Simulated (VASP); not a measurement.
Wanted: the native input for a VASP 6.6.1 run.

```
Task                   : single point
Functional             : LDA
Potentials or basis    : VASP PAW LDA potentials, release 64 (Si, C)
Cutoff                 : 600 eV
k mesh                 : 12 × 12 × 4
Occupations            : gaussian, width 0.05 eV
Spin                   : no spin polarisation
Dipole correction      : no
Further INCAR settings : ALGO = Normal; EDIFF = 1e-06; NBANDS = 26
```

The structure of SiC lies in POSCAR:

```
SiC
1.0
    3.0584677755      0.0000000000      0.0000000000
   -1.5292338877      2.7414156679      0.0000000000
    0.0000000000      0.0000000000     10.0120151167
Si C
4 4
Direct
    0.7080075335      0.4160150670      0.9378428256
    0.2919924665      0.5839849330      0.4378428256
   -0.0180601498     -0.0361202996      0.6879007609
    0.0180601498      0.0361202996      0.1879007609
    0.6541345824      0.3082691648      0.7498079005
    0.3458654176      0.6917308352      0.2498079005
   -0.0409063301     -0.0818126602      0.5004475130
    0.0409063301      0.0818126602      0.0004475130
```

This cell differs from its parent crystal: atoms displaced along a vibrational mode, the cell strained.

One way to write it, as run:

INCAR

```
ALGO = Normal
EDIFF = 1E-6
ENCUT = 600
GGA = CA
GGA_COMPAT = F
ISIF = 2
ISMEAR = 0
LASPH = T
LCHARG = T
LELF = T
LREAL = F
LVHAR = T
LWAVE = F
NBANDS = 26
NELM = 120
PREC = Accurate
SIGMA = 0.05
```

KPOINTS

```
k-points
0
Gamma
  12 12 4
```

Potentials or basis: VASP PAW LDA potentials, release 64 (Si, C).

Launch:

```console
$ cat potpaw_LDA.64/Si/POTCAR potpaw_LDA.64/C/POTCAR > POTCAR
$ mpirun -np 1 vasp_std > vasp.out
```

Results of the run:

The pressure is -7.6 GPa. The largest force is 0.717 eV/Å. The band gap on the k mesh is 1.84 eV (least direct gap 2.83 eV).

Caveat: the cell differs from its parent crystal (atoms displaced along a vibrational mode, the cell strained); the stress differs along the axes, from -19 to -1 GPa.

Wall time 6 min on 1 thread of Oxide Virtual Turin-like Processor (shared host), peak memory 0.33 GiB.
